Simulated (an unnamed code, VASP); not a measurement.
# Two plane-wave programs on Fe2Ge

File INCAR:

```
SYSTEM = Fe2Ge
AGGAC = 1.0
AGGAX = 1.0
ALDAC = 0.0
ALDAX = 1.0
ALGO = Normal
EDIFF = 1E-6
EDIFFG = -0.05
ENCUT = 600
GGA = B5
IBRION = 2
ISIF = 3
ISMEAR = -1
ISPIN = 2
IVDW = 12
LASPH = .TRUE.
LCHARG = .FALSE.
LMAXMIX = 4
LORBIT = 11
LREAL = .FALSE.
LWAVE = .FALSE.
MAGMOM = 3.5 3.5 3.5 3.5 0 0
NELM = 150
NSW = 60
PREC = Accurate
SIGMA = 0.15
VDW_A1 = 0.4298
VDW_A2 = 4.2359
VDW_S6 = 1.0
VDW_S8 = 2.6996
```

The input KPOINTS:

```
k-points
0
G
  7 7 5
  0 0 0
```

POSCAR

```
Fe2Ge
1.0
    4.1328680000      0.0000000000      0.0000000000
   -2.0664340000      3.5791690000      0.0000000000
    0.0000000000      0.0000000000      5.0087520000
Fe Ge
4 2
Direct
    0.0000000000      0.0000000000      0.0000000000
    0.0000000000      0.0000000000      0.5000000000
    0.6666666667      0.3333333333      0.7500000000
    0.3333333333      0.6666666667      0.2500000000
    0.6666666667      0.3333333333      0.2500000000
    0.3333333333      0.6666666667      0.7500000000
```

Input for the unnamed code:

```yaml
crystal:
  lattice:
    - [4.132868, 0.0, 0.0]
    - [-2.066434, 3.579169, 0.0]
    - [0.0, 0.0, 5.008752]
  atoms:
    - { symbol: Fe, position: [0.0, 0.0, 0.0], spin: 3.5 }
    - { symbol: Fe, position: [0.0, 0.0, 0.5], spin: 3.5 }
    - { symbol: Fe, position: [0.6666666666666666, 0.3333333333333333, 0.75], spin: 3.5 }
    - { symbol: Fe, position: [0.3333333333333333, 0.6666666666666666, 0.25], spin: 3.5 }
    - { symbol: Ge, position: [0.6666666666666666, 0.3333333333333333, 0.25], spin: 0.0 }
    - { symbol: Ge, position: [0.3333333333333333, 0.6666666666666666, 0.75], spin: 0.0 }
basis:
  ecutwfc: 420.0
kpoints:
  mp_grid:
    grid: [7, 7, 5]
hamiltonian:
  xc: blyp
  dispersion: d3bj
magnetization:
  spin_polarized: true
scf:
  occupations:
    method: fermi_dirac
    width: 0.15
relax:
  f_tol: 0.05
  max_steps: 40
  cell: {}
```

Alike in both runs: task relaxation of cell and atoms; functional BLYP; dispersion D3(BJ); k mesh 7 × 7 × 5; occupations fermi-dirac, width 0.15 eV; collinear spin.

|  | VASP | unnamed code |
| --- | --- | --- |
| version | VASP 6.6.1 | unnamed code |
| potentials or method | VASP PAW PBE potentials, release 64 (Fe, Ge_d), cutoff 600 eV | plane waves, PAW |
| valence electrons in the cell | 60 | 92 |

|  | VASP | unnamed code | unnamed code less VASP |
| --- | --- | --- | --- |
| net moment per atom (μB) | 1.16 | 1.16 | +0.001 |
| size of the moment on the site where the two differ most (μB) | 0.08 | 0.05 | -0.027 |
| relaxed volume (Å³/atom) | 11.98 | 11.95 | -0.030 |
| relaxed length of the cell vector where the two differ most in proportion (Å) | 4.090 | 4.085 | -0.0048 |

VASP's potentials were made for PBE, not for BLYP. Site moments also hang on the region over which each program counts them. VASP's potentials hold 60 valence electrons a cell and the unnamed code's 92, so a difference there can come from the potentials and not from the codes.
